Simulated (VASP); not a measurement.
# Al in VASP: notebook

The runs below take Al through single point, with PBE.

Everything below comes from runs of VASP 6.6.1. Logs are shortened: lines on timing, memory, paths and dates and some standing lists are left out, and cuts for length are marked.

### 1 The cell of the first run

The cell holds a slab with vacuum, 28 atoms: a = 8.591 Å, b = 8.591 Å, c = 17.050 Å, α = 90.00°, β = 90.00°, γ = 90.00°.

### 2 Single point, PBE

File INCAR:

```
PREC     = Accurate       # precision mode
ENCUT    = 520            # plane-wave cutoff, eV
EDIFF    = 1E-6           # SCF threshold, eV
ISMEAR   = 0              # smearing method
SIGMA    = 0.1            # smearing width, eV
LREAL    = Auto         
LASPH    = T              # aspherical terms in the spheres
NELM     = 80             # most SCF steps
ALGO     = Normal         # electronic algorithm
ISIF     = 2              # what is computed and relaxed
LWAVE    = F              # write WAVECAR
LCHARG   = F              # write CHGCAR
GGA      = PE             # functional
NBANDS   = 62             # bands
```

File KPOINTS:

```
regular mesh
0
Gamma
  2 2 1
```

File POSCAR:

```
Al
1.0
    8.5913470000      0.0000000000      0.0000000000
    0.0000000000      8.5913470000      0.0000000000
    0.0000000000      0.0000000000     17.0500000000
Al
28
Direct
    0.0000000000      0.0000000000      0.0586510000
    0.3333333000      0.0000000000      0.0586510000
    0.6666667000      0.0000000000      0.0586510000
    0.0000000000      0.3333333000      0.0586510000
    0.3333333000      0.3333333000      0.0586510000
    0.6666667000      0.3333333000      0.0586510000
    0.0000000000      0.6666667000      0.0586510000
    0.3333333000      0.6666667000      0.0586510000
    0.6666667000      0.6666667000      0.0586510000
    0.1678018467      0.1666900527      0.1795114119
    0.4989781263      0.1667288220      0.1794400284
    0.8337855786      0.1667787121      0.1927250390
    0.1679389319      0.5011098635      0.1770354740
    0.4991188873      0.5011015924      0.1770930884
    0.8334771560      0.5010876642      0.1794943022
    0.1679266587      0.8323321051      0.1770599590
    0.4991075137      0.8323165973      0.1770947885
    0.8335155827      0.8322769689      0.1794739031
    0.0194907778     -0.0189077317      0.3032750840
    0.3341081317      0.0005355618      0.3010683034
    0.6488332686     -0.0181267546      0.3027821339
    0.0196927764      0.3526924579      0.3034057918
    0.3340963147      0.3321385200      0.3010582460
    0.6486241145      0.3519155881      0.3029061794
   -0.0020200184      0.6668726099      0.3010757309
    0.3326781044      0.6664828803      0.2969930411
    0.6661929568      0.6668831458      0.3011159762
    0.8342842941      0.1669342628      0.3854657939
```

Potentials or basis: VASP PAW PBE potentials, release 64 (Al).

On the command line:

```sh
$ cat potpaw_PBE.64/Al/POTCAR > POTCAR
$ mpirun -np 1 vasp_std > vasp.out
```

OUTCAR:

```text
PREC = Accurate
   ENCUT = 520
   EDIFF = 1E-6
   ISMEAR = 0
   LREAL = Auto
   LASPH = T
   NELM = 80
   ISIF = 2
   GGA = PE

 ion  position               nearest neighbor table
   1  0.000  0.000  0.059-   2 2.86   3 2.86   4 2.86   7 2.86  16 2.87  18 2.89  10 2.89  12 3.05

   2  0.333  0.000  0.059-  16 2.86  17 2.86   8 2.86   1 2.86   5 2.86   3 2.86  11 2.88  10 2.88

   3  0.667  0.000  0.059-   1 2.86   6 2.86   9 2.86   2 2.86  17 2.87  11 2.89  18 2.89  12 3.06
[... 13 lines left out ...]
  10  0.168  0.167  0.180-  11 2.85  16 2.87  13 2.87  12 2.88   5 2.88   2 2.88  23 2.89   4 2.89
                            20 2.89   1 2.89  19 2.94  22 2.94
  11  0.499  0.167  0.179-  10 2.85  14 2.87  17 2.87   5 2.88   2 2.88  12 2.89  23 2.89  20 2.89
                             6 2.89   3 2.89  21 2.93  24 2.94
  12  0.834  0.167  0.193-  10 2.88  15 2.88  18 2.88  11 2.89  21 2.93  24 2.93  19 2.94  22 2.94
                             4 3.05   1 3.05   6 3.06   3 3.06  28 3.29
  13  0.168  0.501  0.177-  22 2.81  14 2.85  16 2.85   8 2.85   5 2.86   7 2.86  26 2.86   4 2.87
                            10 2.87  15 2.87  23 2.94  25 2.94
  14  0.499  0.501  0.177-  24 2.81  13 2.85  17 2.85   8 2.85   9 2.86   5 2.86   6 2.87  26 2.87
                            15 2.87  11 2.87  27 2.93  23 2.93
  15  0.833  0.501  0.179-  18 2.85  14 2.87  13 2.87  12 2.88   7 2.88   9 2.88  25 2.89   4 2.89
                             6 2.89  27 2.90  24 2.93  22 2.94
  16  0.168  0.832  0.177-  19 2.81  17 2.85  13 2.85   8 2.85   2 2.86   7 2.86  26 2.87   1 2.87
                            10 2.87  18 2.87  20 2.93  25 2.94
  17  0.499  0.832  0.177-  21 2.81  16 2.85  14 2.85   8 2.85   9 2.86   2 2.86   3 2.87  26 2.87
                            18 2.87  11 2.87  27 2.92  20 2.93
  18  0.834  0.832  0.179-  15 2.85  17 2.87  16 2.87  12 2.88   7 2.88  25 2.88   9 2.88   1 2.89
                             3 2.89  27 2.90  21 2.93  19 2.94
  19  0.019  0.981  0.303-  28 2.65  25 2.71  20 2.71  16 2.81  10 2.94  18 2.94  12 2.94  21 3.18
                            22 3.19
  20  0.334  0.001  0.301-  19 2.71  21 2.71  23 2.85  26 2.87  11 2.89  10 2.89  17 2.93  16 2.93
[... 11 lines left out ...]
  26  0.333  0.666  0.297-  13 2.86  27 2.87  16 2.87  20 2.87  14 2.87  17 2.87  23 2.87  25 2.88

  27  0.666  0.667  0.301-  24 2.71  21 2.71  25 2.85  26 2.87  18 2.90  15 2.90  17 2.92  14 2.93

  28  0.834  0.167  0.385-  22 2.65  19 2.65  24 2.66  21 2.66  12 3.29

  LATTYP: Found a simple tetragonal cell.
 ALAT       =     8.5913470000
 C/A-ratio  =     1.9845549249

  Lattice vectors:

 A1 = (   8.5913470000,   0.0000000000,   0.0000000000)
 A2 = (   0.0000000000,   8.5913470000,   0.0000000000)
 A3 = (   0.0000000000,   0.0000000000,  17.0500000000)

Analysis of symmetry for initial positions (statically):
=====================================================================
[... 167 lines left out ...]
   NUPDOWN=      -1.0000    fix difference up-down
   EMIN   =  10.00;   EMAX   =-10.00  energy-range for DOS
   EFERMI =   0.00;   METHOD = LEGACY
   ISMEAR =     0;   SIGMA  =   0.10  broadening in eV -4-tet -1-fermi 0-gaus
   EFERMI_NEDOS =   21; number of points for ismear=-14 and -15
   IALGO  =     38    algorithm
   IMIX   =      4    mixing-type and parameters
     AMIX     =   0.40;   BMIX     =  1.00
     AMIX_MAG =   1.60;   BMIX_MAG =  1.00
  volume/ion in A,a.u.               =      44.95       303.31
  Fermi-wavevector in a.u.,A,eV,Ry     =   0.664078  1.254925  6.000160  0.440999
  Thomas-Fermi vector in A             =   1.737654
   LORBIT       =      0    0 simple, 1 ext, 2 COOP (PROOUT), +10 PAW based schemes
   GGA     = PE    functional components
   LHFCALC =     F    Hartree Fock is set to
   AEXX    =    0.0000 exact exchange contribution
   IVDW    =     0    specifies the selected vdW correction
   LEPSILON=     F    determine dielectric tensor
   LRPA    =     F    only Hartree local field effects (RPA)
 non-spin polarized calculation
 Gauss-broadening in eV      SIGMA  =   0.10
  energy-cutoff  :      520.00
  volume of cell :     1258.48
 maximum number of plane-waves:     33871
 NGX is ok and might be reduce to    64

 number of electron      84.0000000 magnetization

 Free energy of the ion-electron system (eV)
  ---------------------------------------------------
  ext. energy  EPLUGINS =         0.00000000
  ---------------------------------------------------
  free energy    TOTEN  =       -95.44025114 eV

  energy without entropy =      -95.38084028  energy(sigma->0) =      -95.41054571

 E-fermi :   0.3068     XC(G=0):  -4.9315

 val. band max:        0.2611059281   @ k =   0.0000   0.5000   0.0000
 cond. band min:       0.3445389470   @ k =   0.0000   0.0000   0.0000
 fundamental gap:      0.0834330189
 Fermi energy:         0.3067634424

 k-point     1 :       0.0000    0.0000    0.0000
  band No.  band energies     occupation
      1      -9.9189      2.00000
      2      -8.0128      2.00000
      3      -7.9558      2.00000
      4      -7.9552      2.00000
      5      -7.9328      2.00000
      6      -7.7704      2.00000
[... 217 lines left out ...]
     53       2.0731      0.00000
     54       2.0760      0.00000
 [bands above 54 left out]

------------------------ aborting loop because EDIFF is reached ----------------------------------------

  FORCE on cell =-STRESS in cart. coord.  units (eV):
  Direction    XX          YY          ZZ          XY          YZ          ZX
  --------------------------------------------------------------------------------------
  -------------------------------------------------------------------------------------
  Total      -11.3059128    -11.2754137      0.2459986     -0.0032578     -0.0045903     -0.0199197
  in kB      -14.3935960    -14.3547676      0.3131817     -0.0041475     -0.0058439     -0.0253599
  external PRESSURE =      -9.4783940 kB  Pullay stress =       0.0000000 kB

 VOLUME and BASIS-vectors are now :
 -----------------------------------------------------------------------------
  energy-cutoff  :      520.00
  volume of cell :     1258.48
      direct lattice vectors                 reciprocal lattice vectors
     8.591347000  0.000000000  0.000000000     0.116396183  0.000000000  0.000000000
     0.000000000  8.591347000  0.000000000     0.000000000  0.116396183  0.000000000
     0.000000000  0.000000000 17.050000000     0.000000000  0.000000000  0.058651026

 POSITION                                       TOTAL-FORCE (eV/Angst)
 -----------------------------------------------------------------------------------
      0.00000      0.00000      1.00000        -0.130541      0.130660     -0.008549
      2.86378      0.00000      1.00000         0.000953      0.049229     -0.011732
      5.72756      0.00000      1.00000         0.130460      0.130858     -0.006933
      0.00000      2.86378      1.00000        -0.130613     -0.130785     -0.008103
      2.86378      2.86378      1.00000        -0.003471     -0.053011     -0.014497
      5.72756      2.86378      1.00000         0.135004     -0.135446     -0.009370
[... 20 lines left out ...]
      5.72349      5.72942      5.13403         0.010501      0.002828      0.005570
      7.16763      1.43419      6.57219        -0.009661      0.001265     -0.012689
 -----------------------------------------------------------------------------------
    total drift:                                0.002320      0.011609      0.017081

  FREE ENERGIE OF THE ION-ELECTRON SYSTEM (eV)
  ---------------------------------------------------
  free  energy   TOTEN  =       -95.4402511372 eV

  energy  without entropy=      -95.3808402751  energy(sigma->0) =      -95.41054571
```

stdout:

```text
POSCAR found type information on POSCAR Al
 POSCAR found :  1 types and      28 ions
 scaLAPACK will be used
 LDA part: xc-table for (Slater+PW92), standard interpolation
 POSCAR, INCAR and KPOINTS ok, starting setup
 FFT: planning ... GRIDC
 FFT: planning ... GRID_SOFT
 FFT: planning ... GRID
 WAVECAR not read
 entering main loop
```

Wall time 21 min (1 thread of Intel Xeon 8259CL, shared host); peak memory 1 GiB.

Results:

```yaml
Free_energy: -95.4403 eV
Largest_force: 0.191 eV/Å
Band_gap_on_the_k_mesh: zero (bands 42 and 43 overlap by 0.21 eV)
```

Forces on the atoms (eV/Å):
```
Al  -0.131  0.131 -0.009
Al   0.001  0.049 -0.012
Al   0.130  0.131 -0.007
Al  -0.131 -0.131 -0.008
Al  -0.003 -0.053 -0.014
Al   0.135 -0.135 -0.009
Al  -0.046 -0.001 -0.013
Al  -0.002  0.004  0.013
Al   0.054  0.004 -0.012
Al   0.007  0.003 -0.003
Al   0.004  0.000 -0.007
Al   0.000  0.004  0.020
Al  -0.005 -0.006  0.003
Al   0.000 -0.004 -0.004
Al  -0.004  0.001 -0.004
Al  -0.006  0.001  0.004
Al   0.000  0.000 -0.002
Al  -0.006 -0.003 -0.005
Al   0.006 -0.005  0.006
Al  -0.004 -0.002  0.008
Al  -0.006 -0.006  0.019
Al   0.004  0.006  0.002
Al  -0.004  0.000  0.009
Al  -0.005  0.007  0.020
Al   0.009  0.001  0.008
Al  -0.002  0.002  0.006
Al   0.011  0.003  0.006
Al  -0.010  0.001 -0.013
```

Levels at points of the mesh, in eV from the Fermi level:
```csv
k point,band 38,band 39,band 40,band 41,band 42,band 43,band 44,band 45,band 46,band 47
"(0.00, 0.00, 0.00)",-0.74,-0.65,-0.44,-0.36,0.04,0.04,0.14,0.20,0.22,0.22
"(0.50, 0.00, 0.00)",-0.56,-0.55,-0.18,-0.12,-0.05,0.21,0.30,0.45,0.46,0.78
"(0.00, 0.50, 0.00)",-0.56,-0.55,-0.18,-0.12,-0.05,0.21,0.30,0.45,0.46,0.78
"(0.50, 0.50, 0.00)",-0.56,-0.46,-0.45,-0.19,-0.19,-0.17,0.32,0.32,0.33,0.69
```

Caveat: the k points lie up to 0.37 Å⁻¹ apart; there is no dipole correction, which matters where the two faces differ.

### 3 Single point, PBE

File INCAR:

```
ALGO     = Normal         # electronic algorithm
EDIFF    = 1E-6           # SCF threshold, eV
ENCUT    = 520            # plane-wave cutoff, eV
GGA      = PE             # functional
ISIF     = 2              # what is computed and relaxed
ISMEAR   = 0              # smearing method
LASPH    = T              # aspherical terms in the spheres
LCHARG   = F              # write CHGCAR
LREAL    = Auto         
LWAVE    = F              # write WAVECAR
NBANDS   = 62             # bands
NELM     = 80             # most SCF steps
PREC     = Accurate       # precision mode
SIGMA    = 0.1            # smearing width, eV
```

File KPOINTS:

```
k-points
0
Gamma
  2 2 1
```

File POSCAR:

```
Al
1.0
    8.5913470000      0.0000000000      0.0000000000
    0.0000000000      8.5913470000      0.0000000000
    0.0000000000      0.0000000000     17.0500000000
Al
28
Direct
    0.0000000000      0.0000000000      0.0586510264
    0.3333332945      0.0000000000      0.0586510264
    0.6666667055      0.0000000000      0.0586510264
    0.0000000000      0.3333332945      0.0586510264
    0.3333332945      0.3333332945      0.0586510264
    0.6666667055      0.3333332945      0.0586510264
    0.0000000000      0.6666667055      0.0586510264
    0.3333332945      0.6666667055      0.0586510264
    0.6666667055      0.6666667055      0.0586510264
    0.1678018592      0.1666900429      0.1795114370
    0.4989780997      0.1667288028      0.1794400587
    0.8337855519      0.1667787368      0.1927250440
    0.1679389739      0.5011098958      0.1770354839
    0.4991189391      0.5011016317      0.1770930792
    0.8334771020      0.5010876641      0.1794943109
    0.1679266360      0.8323321128      0.1770599413
    0.4991075323      0.8323166321      0.1770947801
    0.8335156292      0.8322769410      0.1794739003
    0.0194907737     -0.0189077452      0.3032750733
    0.3341081439      0.0005355388      0.3010683284
    0.6488332970     -0.0181267268      0.3027821114
    0.0196928375      0.3526924241      0.3034058065
    0.3340962715      0.3321384877      0.3010582405
    0.6486241331      0.3519155960      0.3029061584
   -0.0020200558      0.6668726103      0.3010757185
    0.3326781004      0.6664829159      0.2969930205
    0.6661929730      0.6668832024      0.3011159531
    0.8342843096      0.1669342421      0.3854658065
```

Potentials or basis: VASP PAW PBE potentials, release 64 (Al).

On the command line:

```sh
$ cat potpaw_PBE.64/Al/POTCAR > POTCAR
$ mpirun -np 1 vasp_std > vasp.out
```

It took 20 min on 1 thread of Intel Xeon 8259CL, shared host; peak memory 1 GiB.

The run converged. Its results:

* Free energy: -95.4403 eV
* Largest force: 0.191 eV/Å
* Band gap on the k mesh: zero (bands 42 and 43 overlap by 0.21 eV)

Forces on the atoms (eV/Å):
```
Al  -0.131  0.131 -0.009
Al   0.001  0.049 -0.012
Al   0.130  0.131 -0.007
Al  -0.131 -0.131 -0.008
Al  -0.003 -0.053 -0.014
Al   0.135 -0.135 -0.009
Al  -0.046 -0.001 -0.013
Al  -0.002  0.004  0.013
Al   0.054  0.004 -0.012
Al   0.007  0.003 -0.003
Al   0.004  0.000 -0.007
Al   0.000  0.004  0.020
Al  -0.005 -0.006  0.003
Al  -0.001 -0.004 -0.004
Al  -0.004  0.001 -0.004
Al  -0.006  0.001  0.004
Al   0.000  0.000 -0.002
Al  -0.006 -0.003 -0.005
Al   0.006 -0.005  0.006
Al  -0.004 -0.002  0.008
Al  -0.006 -0.006  0.019
Al   0.004  0.005  0.002
Al  -0.004  0.000  0.009
Al  -0.005  0.007  0.020
Al   0.009  0.001  0.008
Al  -0.002  0.002  0.006
Al   0.011  0.003  0.005
Al  -0.010  0.001 -0.013
```

Levels at points of the mesh, in eV from the Fermi level:
| k point | band 40 | band 41 | band 42 | band 43 | band 44 | band 45 |
| --- | --- | --- | --- | --- | --- | --- |
| (0.00, 0.00, 0.00) | -0.44 | -0.36 | 0.04 | 0.04 | 0.14 | 0.20 |
| (0.50, 0.00, 0.00) | -0.18 | -0.12 | -0.05 | 0.21 | 0.30 | 0.45 |
| (0.00, 0.50, 0.00) | -0.18 | -0.12 | -0.05 | 0.21 | 0.30 | 0.45 |
| (0.50, 0.50, 0.00) | -0.45 | -0.19 | -0.19 | -0.17 | 0.32 | 0.32 |

Caveat: the k points lie up to 0.37 Å⁻¹ apart; there is no dipole correction, which matters where the two faces differ.

### 4 Single point, PBE

File INCAR:

```
SYSTEM = Al
PREC = Accurate
ENCUT = 520
EDIFF = 1E-6
ISMEAR = 0
SIGMA = 0.1
LREAL = Auto
LASPH = .TRUE.
NELM = 60
ALGO = Normal
ISIF = 2
LWAVE = .FALSE.
LCHARG = .FALSE.
GGA = PE
NBANDS = 62
```

File KPOINTS:

```
Automatic mesh
0
G
  2 2 1
  0 0 0
```

File POSCAR:

```
Al
1.0
    8.5913470000      0.0000000000      0.0000000000
    0.0000000000      8.5913470000      0.0000000000
    0.0000000000      0.0000000000     17.0500000000
Al
28
Direct
    0.0000000000      0.0000000000      0.0586510264
    0.3333332945      0.0000000000      0.0586510264
    0.6666667055      0.0000000000      0.0586510264
    0.0000000000      0.3333332945      0.0586510264
    0.3333332945      0.3333332945      0.0586510264
    0.6666667055      0.3333332945      0.0586510264
    0.0000000000      0.6666667055      0.0586510264
    0.3333332945      0.6666667055      0.0586510264
    0.6666667055      0.6666667055      0.0586510264
    0.1671189628      0.1667787368      0.1927250440
    0.5011351538      0.1666900429      0.1795114370
    0.8323115106      0.1667288028      0.1794400587
    0.1668105129      0.5010876641      0.1794943109
    0.5012722685      0.5011098958      0.1770354839
    0.8324522336      0.5011016317      0.1770930792
    0.1668489237      0.8322769410      0.1794739003
    0.5012600469      0.8323321128      0.1770599413
    0.8324408268      0.8323166321      0.1770947801
   -0.0178334084     -0.0181267268      0.3027821114
    0.3528241846     -0.0189077452      0.3032750733
    0.6674414385      0.0005355388      0.3010683284
   -0.0180425724      0.3519155960      0.3029061584
    0.3530261320      0.3526924241      0.3034058065
    0.6674296824      0.3321384877      0.3010582405
   -0.0004737325      0.6668832024      0.3011159531
    0.3313133552      0.6668726103      0.3010757185
    0.6660113950      0.6664829159      0.2969930205
    1.1676176041      0.1669342421      0.3854658065
```

On the command line:

```sh
$ cat potpaw_PBE.64/Al/POTCAR > POTCAR
$ mpirun -np 1 vasp_std > vasp.out
```

It took 9.7 min on 1 thread of Intel Xeon Platinum 8488C (Sapphire Rapids), shared host; peak memory 0.99 GiB.

Results (log left out):

- Free energy: -95.4405 eV
- Largest force: 0.191 eV/Å
- Band gap on the k mesh: zero (bands 42 and 43 overlap by 0.21 eV)

Forces in eV/Å, atoms in the order of the input:
```
Al   0.131  0.131 -0.007
Al  -0.130  0.131 -0.008
Al  -0.001  0.049 -0.012
Al   0.131 -0.131 -0.007
Al  -0.135 -0.135 -0.010
Al   0.004 -0.053 -0.015
Al   0.050 -0.001 -0.011
Al  -0.051  0.004 -0.015
Al   0.006  0.004  0.013
Al   0.005  0.004  0.021
Al   0.003  0.002 -0.003
Al   0.002  0.001 -0.008
Al   0.000  0.001 -0.003
Al  -0.009 -0.005  0.003
Al  -0.003 -0.004 -0.002
Al  -0.002 -0.002 -0.005
Al  -0.008  0.000  0.003
Al  -0.003  0.000 -0.001
Al  -0.004 -0.007  0.014
Al   0.005 -0.003  0.008
Al  -0.001 -0.002  0.007
Al  -0.003  0.007  0.017
Al   0.006  0.006  0.006
Al  -0.001  0.000  0.007
Al   0.009  0.000  0.007
Al   0.004  0.002  0.008
Al   0.001 -0.001  0.006
Al  -0.004  0.001 -0.012
```

Levels at points of the mesh, in eV from the Fermi level:
```csv
k point,band 39,band 40,band 41,band 42,band 43,band 44,band 45,band 46
"(0.00, 0.00, 0.00)",-0.65,-0.44,-0.36,0.04,0.04,0.14,0.20,0.22
"(0.50, 0.00, 0.00)",-0.55,-0.18,-0.12,-0.05,0.21,0.30,0.45,0.46
"(0.00, 0.50, 0.00)",-0.55,-0.18,-0.12,-0.05,0.21,0.30,0.45,0.46
"(0.50, 0.50, 0.00)",-0.46,-0.45,-0.19,-0.19,-0.17,0.32,0.32,0.33
```

Caveat: the k points lie up to 0.37 Å⁻¹ apart; there is no dipole correction, which matters where the two faces differ.

The gap in the log of VASP goes by the Fermi energy; the results here count the filled bands.